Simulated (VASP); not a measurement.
A run of VASP 6.6.1 is set up as follows.

INCAR

```
SYSTEM = WC
  ALGO = Normal
  EDIFF = 1E-6
  ENCUT = 1300
  GGA = PE
  GGA_COMPAT = .FALSE.
  ISIF = 2
  ISMEAR = 0
  LASPH = .TRUE.
  LCHARG = .FALSE.
  LREAL = .FALSE.
  LWAVE = .FALSE.
  NBANDS = 16
  NELM = 120
  PREC = Accurate
  SIGMA = 0.15
```

KPOINTS

```
k-points
0
G
  18 18 16
  0 0 0
```

Contents of POSCAR:

```
WC
1.0
    2.9005014360      0.0000000000      0.0000000000
   -1.4502507180      2.5119079273      0.0000000000
    0.0000000000      0.0000000000      2.8290000000
W C
1 1
Direct
   -0.0344767973      0.0000000000      0.0000000000
    0.6666666667      0.3333333333      0.5000000000
```

Potentials or basis: VASP PAW PBE potentials, release 64 (W_sv, C_h).

Run with:

```console
$ cat potpaw_PBE.64/W_sv/POTCAR potpaw_PBE.64/C_h/POTCAR > POTCAR
$ mpirun -np 1 vasp_std > vasp.out
```

**Question.** Predict the band gap on the k mesh.

**Answer.** Zero (bands 9 and 10 overlap by 1.27 eV).

**Question.** What does it give for the pressure?

**Answer.** 11.1 GPa.

**Question.** Predict the largest force.

**Answer.** 1.611 eV/Å.

Forces in eV/Å, atoms in the order of the input:
```
W    1.607 -0.112  0.000
C   -1.607  0.112  0.000
```

Caveat: the cell differs from its parent crystal (atom 1 (W) moved by (-0.100, +0.000) A along x and y); the cell stands under pressure; spin-orbit coupling is left out, which moves the levels of the heavy elements; forces of over 1 eV/Å act on the atoms, so gaps and moduli don't describe the material at rest.

Time and hardware: the PBE single point behind this (2 atoms in its input) took 11 min of wall time on one MPI rank of Intel Xeon 6975P-C (Granite Rapids). The host was shared with other jobs.
